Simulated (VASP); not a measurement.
Cd, 1 atom in the cell. It takes space group R-3m (No. 166, trigonal). The conventional cell has a = 3.516 Å, b = 3.516 Å, c = 6.115 Å, α = 90.00°, β = 90.00°, γ = 120.00°. Cd (site symmetry -3m) has 12 Cd at 2.88 to 3.52 Å within 3.8 Å.  This cell differs from its parent crystal: ratio of the length along [111] to the lengths across it x 0.71, volume and fractional coordinates fixed.

```yaml
Program: VASP 6.6.1
Task: single point
Functional: LDA
Potentials_or_basis: VASP PAW LDA potentials, release 64 (Cd)
Cutoff: 520 eV
k_mesh: 20 × 20 × 20
Occupations: gaussian, width 0.15 eV
Spin: no spin polarisation
Dipole_correction: no
Further_INCAR_settings: ALGO = Fast; EDIFF = 1e-06; NBANDS = 12
```

Potentials or basis: VASP PAW LDA potentials, release 64 (Cd).

Launch:

```console
$ cat potpaw_LDA.64/Cd/POTCAR > POTCAR
$ mpirun -np 1 vasp_std > vasp.out
```

Hardware: 1 thread of Intel(R) Xeon(R) Platinum 8375C CPU @ 2.90GHz (Ice Lake), on a shared host.

Q: Estimate the wall time of this run.

A: Run time: 77 s on 1 thread of Intel(R) Xeon(R) Platinum 8375C CPU @ 2.90GHz (Ice Lake), on a shared host, peak memory 0.29 GiB. Counts: scf iterations 11, k points 781.
